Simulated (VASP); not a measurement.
The system is SbAu (zincblende type).

```
CELL_PARAMETERS angstrom
0.00000 3.11088 3.11088
3.11088 0.00000 3.11088
3.11088 3.11088 0.00000
ATOMIC_POSITIONS crystal
Au 0.00000 0.00000 0.00000
Sb 0.25000 0.25000 0.25000
```

Base run:

| Property | Result |
| --- | --- |
| Program | VASP 6.6.1 |
| Functional | PBEsol |
| Potentials or basis | VASP PAW PBE potentials, release 64 (Au, Sb) |
| Cutoff | 500 eV |
| k mesh | 10 × 10 × 10 |
| Occupations | fermi-dirac, width 0.08 eV |
| Spin | no spin polarisation |

Its results: band gap on the k mesh zero (bands 8 and 9 overlap by 3.68 eV); pressure -3.4 GPa.

Question: After a change of settings the same cell gave: band gap on the k mesh zero (bands 8 and 9 overlap by 3.83 eV); pressure -2.4 GPa. Which change was it?
A. cutoff from 500 eV to 520 eV; further incar settings from ALGO = Normal; EDIFF = 1e-06; NBANDS = 15 to ALGO = Normal; EDIFF = 1e-08; NBANDS = 15
B. functional from PBEsol to PBE; cutoff from 500 eV to 400 eV; further incar settings from ALGO = Normal; EDIFF = 1e-06; NBANDS = 15 to ALGO = Normal; EDIFF = 1e-08; NBANDS = 15
C. functional from PBEsol to r2SCAN; cutoff from 500 eV to 550 eV

Answer: C.

Caveats: the PAW data sets were made with another functional, which shifts forces and pressure a little; spin-orbit coupling is left out, which moves the levels of the heavy elements; the cell stands under tension (at least some runs).

Cost: 5 timed runs behind this (inputs of 2 atoms) took 21 s to 3.6 min of wall time each (median 64 s), on one MPI rank of Intel Xeon 8481C. Of these: PBEsol single point, 21 s; r2SCAN single point, 2.1 min. Launch command: `mpirun -np 1 vasp_std > vasp.out`. Each time covers all that its run computed. The hosts were shared, so the times are rough.
